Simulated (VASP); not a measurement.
Here is a VASP 6.6.1 calculation.

File INCAR:

```
SYSTEM = Zn2Ga2O3
PREC = Accurate ; ENCUT = 520
EDIFF = 1E-7 ; ISMEAR = 0
SIGMA = 0.15 ; LREAL = .False.
LASPH = .True. ; NELM = 100
ALGO = Normal ; ISIF = 2
LWAVE = .False. ; LCHARG = .False.
GGA = PE ; NBANDS = 43
```

File KPOINTS:

```
regular mesh
0
Gamma
  4 4 1
  0 0 0
```

POSCAR

```
Zn2Ga2O3
1.0
    3.0319722976      0.0000000000      0.0000000000
   -1.5159861488      2.6257650333      0.0000000000
    0.0000000000      0.0000000000     13.3072229523
Zn Ga O
2 2 3
Direct
    0.0000000000      0.0000000000      0.6380535480
    0.6666666667      0.3333333333      0.8071655014
    0.0000000000      0.0000000000      0.3198881480
    0.6666666667      0.3333333333      0.0881327932
    0.0000000000      0.0000000000      0.1826072916
    0.6666666667      0.3333333333      0.3716761651
    0.3333333333      0.6666666667      0.0274765527
```

Potentials or basis: VASP PAW PBE potentials, release 64 (Zn, Ga_d, O).

The run is started by

```sh
$ cat potpaw_PBE.64/Zn/POTCAR potpaw_PBE.64/Ga_d/POTCAR potpaw_PBE.64/O/POTCAR > POTCAR
$ mpirun -np 1 vasp_std > vasp.out
```

(1) Estimate the pressure.

(2) What does it give for the band gap on the k mesh?

(3) Predict the largest force.

Answers

(1) 0.5 GPa.

(2) zero (bands 34 and 35 overlap by 1.26 eV).

(3) 0.063 eV/Å.

Caveat: the k points lie up to 0.60 Å⁻¹ apart, too coarse for converged energies and pressures of a metal.

Cost: the PBE single point behind this (7 atoms in its input) took 21 s (wall time) on one MPI rank of Intel Xeon 6975P-C (Granite Rapids). The host was shared with other jobs, which can slow a run.
